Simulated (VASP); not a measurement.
HfB2W3, 6 atoms in the cell. Symmetry: P6/mmm, No. 191, hexagonal system. The conventional cell has a = 5.496 Å, b = 5.496 Å, c = 3.148 Å, α = 90.00°, β = 90.00°, γ = 120.00°. Within 4.1 Å of Hf (site symmetry 6/mmm) lie 2 Hf at 3.15 Å and 12 W at 3.17 Å and 6 B at 3.17 Å. B (site symmetry -6m2) has 6 W at 2.24 Å within 3.0 Å. Within 3.0 Å of W (site symmetry mmm) lie 4 B at 2.24 Å and 4 W at 2.75 Å. The cell was generated, and may not be a known phase.

- Program: VASP 6.6.1
- Task: single point
- Functional: PBE
- Potentials or basis: VASP PAW PBE potentials, release 64 (Hf_pv, B, W_sv)
- Cutoff: 520 eV
- k mesh: 6 × 6 × 6
- Occupations: gaussian, width 0.1 eV
- Spin: no spin polarisation
- Dipole correction: no
- Further INCAR settings: ALGO = Normal; EDIFF = 1e-07; NBANDS = 38

Potentials or basis: VASP PAW PBE potentials, release 64 (Hf_pv, B, W_sv).

Command:

```console
$ cat potpaw_PBE.64/Hf_pv/POTCAR potpaw_PBE.64/B/POTCAR potpaw_PBE.64/W_sv/POTCAR > POTCAR
$ mpirun -np 1 vasp_std > vasp.out
```

Hardware: 1 thread of Oxide Virtual Turin-like Processor, on a shared host.

Question: How long does it take, and how much memory?

Answer: Wall time 2 min on 1 thread of Oxide Virtual Turin-like Processor, on a shared host, peak memory 0.21 GiB. Counts: scf iterations 15, k points 28.
